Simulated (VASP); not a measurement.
Write the native input for VASP 6.6.1 that does the following.

```yaml
Task: single point
Functional: RPBE
Dispersion: D3(BJ)
Potentials_or_basis: VASP PAW PBE potentials, release 64 (Co, O)
Cutoff: 600 eV
k_mesh: 6 × 6 × 6
Occupations: methfessel-paxton, width 0.2 eV
Spin: collinear spin, ferromagnetic start
Starting_moments: "[1.56, 0.0] μB"
Fixed_moment: 1.5 μB
Dipole_correction: no
Further_INCAR_settings: ALGO = Normal; EDIFF = 1e-06; NBANDS = 18
```

The structure of CoO lies in POSCAR:

```
CoO
1.0
   -1.5080000000      1.5080000000      2.1072475400
    1.5080000000     -1.5080000000      2.1072475400
    1.5080000000      1.5080000000     -2.1072475400
Co O
1 1
Direct
    0.0000000000      0.0000000000      0.0000000000
    0.5000000000      0.5000000000      0.0000000000
```

The input as run:

INCAR

```
SYSTEM = CoO
  ALGO = Normal
  EDIFF = 1E-6
  ENCUT = 600
  GGA = RP
  GGA_COMPAT = .FALSE.
  ISIF = 2
  ISMEAR = 1
  ISPIN = 2
  IVDW = 12
  LASPH = .TRUE.
  LCHARG = .FALSE.
  LMAXMIX = 4
  LORBIT = 11
  LREAL = .FALSE.
  LWAVE = .FALSE.
  MAGMOM = 1.56 0
  NBANDS = 18
  NELM = 200
  NUPDOWN = 1.5
  PREC = Accurate
  SIGMA = 0.2
```

KPOINTS

```
k-points
0
G
  6 6 6
  0 0 0
```

Potentials or basis: VASP PAW PBE potentials, release 64 (Co, O).

Run with:

```bash
$ cat potpaw_PBE.64/Co/POTCAR potpaw_PBE.64/O/POTCAR > POTCAR
$ mpirun -np 1 vasp_std > vasp.out
```

Results of the run:

The pressure is 211.5 GPa, the net moment is 1.50 μB per cell and the site moments are Co +1.48; O -0.00 μB. The valence electrons inside the program's atomic spheres are Co 7.88; O 4.96 and the dispersion energy per atom is -1.099 eV.

Caveat: the k points lie up to 0.43 Å⁻¹ apart; three body term missing; the dispersion term is far too large for a dense solid, which distorts pressure and volume; the PAW data sets were made with another functional, which shifts forces and pressure a little; the total moment is fixed, so each spin has its own Fermi level and the state may be an excited one; a cell with one magnetic atom can't hold antiferromagnetic order, which such compounds often take.

It took 59 s on 1 thread of Intel Xeon 8259CL, with other jobs on the host, peak memory 0.14 GiB.
